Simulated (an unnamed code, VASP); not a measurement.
# TaC: VASP beside the unnamed code

```
Ta C
1.0
     0.00000    2.23116    2.23116
     2.23116    0.00000    2.23116
     2.23116    2.23116    0.00000
Ta C
1 1
Direct
  0.00000 0.00000 0.00000
  0.50000 0.50000 0.50000
```

Alike in both runs: task relaxation of cell and atoms; functional r2SCAN; k mesh 16 × 16 × 16; occupations gaussian, width 0.1 eV; no spin polarisation.

|  | VASP | unnamed code |
| --- | --- | --- |
| version | VASP 6.6.1 | unnamed code |
| potentials or method | VASP PAW PBE potentials, release 64 (Ta_pv, C) | scalar-relativistic, plane waves, PAW |
| plane-wave cutoff (eV) | 660 | 500 |
| valence electrons in the cell | 15 | 17 |

```tsv
	VASP	unnamed code	unnamed code less VASP
gap on the k mesh at the Fermi level, each at its own relaxed structure (eV)	none	none	-
relaxed volume (Å³/atom)	11.14	11.10	-0.039
relaxed length of the cell vector where the two differ most in proportion (Å)	3.159	3.155	-0.0037
```

VASP's potentials were made for PBE, not for r2SCAN. A gap of «none» marks a metal or a gap that the smearing closes. VASP's potentials hold 15 valence electrons a cell and the unnamed code's 17, so a difference there can come from the potentials and not from the codes.

Spin-orbit coupling is off throughout.

Cost of the runs:

- unnamed code: 12 s of wall time on 1 thread of a virtual AMD Turin (Zen 5), started by `dft run input.yaml --threads 1 --pin off --max-ram 2560MiB --backend cpu --events-out ev --progress --plain --runs-dir out`.

Each time is that of a single run on a host shared with other jobs, which can slow it. The unnamed code's time covers its whole relaxation, of 3 steps. The unnamed code was a development build. These times show the scale of the cost.
